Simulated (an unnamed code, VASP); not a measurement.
## Two plane-wave programs on Al2BAs3

```
Al B As
1.0
    -1.89933    1.89933    8.37190
     1.89933   -1.89933    8.37190
     1.89933    1.89933   -8.37190
Al B As
2 1 3
Direct
  0.65983 0.65983 0.00000
  0.34017 0.34017 0.00000
  0.00000 0.00000 0.00000
  0.56813 0.06813 0.50000
  0.25000 0.75000 0.50000
  0.93187 0.43187 0.50000
```

Alike in both runs: functional PBE; k mesh 10 × 10 × 10; occupations gaussian, width 0.02 eV; no spin polarisation.

The unnamed code relaxed the structure, and its values are those at the end. VASP's run is a single point on that final structure, the one shown.

|  | VASP | unnamed code |
| --- | --- | --- |
| version | VASP 6.6.1 | unnamed code |
| potentials or method | VASP PAW PBE potentials, release 64 (Al, B, As) | scalar-relativistic, plane waves, PAW |
| plane-wave cutoff (eV) | 520 | 420 |
| valence electrons in the cell | 24 | 54 |

|  | VASP | unnamed code | unnamed code less VASP |
| --- | --- | --- | --- |
| gap on the k mesh at the Fermi level (eV) | 0.84 | 0.84 | +0.004 |
| least direct gap on the mesh (eV) | 0.84 | 0.84 | +0.004 |
| pressure (GPa) | 0.2 | 0.0 | -0.21 |
| rms of the force components (eV/Å) | 0.004 | 0.002 | -0.0019 |

VASP's potentials hold 24 valence electrons a cell and the unnamed code's 54, so a difference there can come from the potentials and not from the codes.

Time and hardware:

- unnamed code: 158 s of wall time on 1 thread of an Intel Xeon Platinum 8259CL (Skylake/Cascade Lake), started by `dft run input.yaml --threads 1 --pin off --max-ram 2560MiB --backend cpu --events-out ev --progress --plain --runs-dir out`.

Each run was timed once on a host shared with other jobs, which can slow it. The unnamed code's time covers its whole relaxation, of 4 steps. The unnamed code was a development build. These times show the scale of the cost.
